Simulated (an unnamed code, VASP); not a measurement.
**Two plane-wave programs on GaCo**

The input INCAR:

```
  ALGO = Normal
  EDIFF = 1E-6
  ENCUT = 520
  GGA = PE
  ISIF = 2
  ISMEAR = 0
  ISPIN = 2
  LASPH = T
  LCHARG = F
  LMAXMIX = 4
  LORBIT = 11
  LREAL = F
  LWAVE = F
  MAGMOM = -0.01 0.18
  NBANDS = 22
  NELM = 150
  PREC = Accurate
  SIGMA = 0.1
```

KPOINTS

```
k-points
0
Gamma
  14 14 14
```

The input POSCAR:

```
GaCo
1.0
    2.8780000000      0.0000000000      0.0000000000
    0.0000000000      2.8780000000      0.0000000000
    0.0000000000      0.0000000000      2.8780000000
Ga Co
1 1
Direct
    0.5000000000      0.5000000000      0.5000000000
    0.0000000000      0.0000000000      0.0000000000
```

Input for the unnamed code:

```yaml
crystal:
  lattice:
    - [2.878, 0.0, 0.0]
    - [0.0, 2.878, 0.0]
    - [0.0, 0.0, 2.878]
  atoms:
    - { symbol: Ga, position: [0.5, 0.5, 0.5], spin: -0.01 }
    - { symbol: Co, position: [0.0, 0.0, 0.0], spin: 0.18 }
basis:
  ecutwfc: 420
kpoints:
  mp_grid: { grid: [14, 14, 14] }
hamiltonian:
  xc: pbe
scf:
  occupations: { method: gaussian, width: 0.1 }
output:
  forces: true
  stress: true
  eigenvalues: true
  populations: true
magnetization:
  spin_polarized: true
```

Alike in both runs: task single point; functional PBE; k mesh 14 × 14 × 14; occupations gaussian, width 0.1 eV; collinear spin.

|  | VASP | unnamed code |
| --- | --- | --- |
| version | VASP 6.6.1 | unnamed code |
| potentials or method | VASP PAW PBE potentials, release 64 (Ga_d, Co) | scalar-relativistic, plane waves, PAW |
| plane-wave cutoff (eV) | 520 | 420 |
| valence electrons in the cell | 22 | 30 |

```csv
,VASP,unnamed code,unnamed code less VASP
gap on the k mesh at the Fermi level (eV),none,none,-
pressure (GPa),0.9,0.7,-0.23
net moment per atom (μB),0.02,0.03,+0.010
size of the moment on the site where the two differ most (μB),0.06,0.08,+0.024
```

Site moments also hang on the region over which each program counts them. A gap of «none» marks a metal or a gap that the smearing closes. With one functional, cell and mesh, what is left measures potentials, basis and numerics. VASP's potentials hold 22 valence electrons a cell and the unnamed code's 30, so a difference there can come from the potentials and not from the codes.

Run times:

|  | unnamed code | VASP |
| --- | --- | --- |
| wall time | 14 s | not given |
| run on | 1 thread | 1 core |
| processor | not recorded | virtual AMD Turin |
| launch command | `dft run input.yaml --threads 1 --pin off --max-ram 2560MiB --backend cpu --events-out ev --progress --plain --runs-dir out` | `mpirun -np 1 vasp_std > vasp.out` |

Each time is that of a single run on a shared host, so it is rough. A run may also have computed things that aren't shown. The unnamed code was a development build.
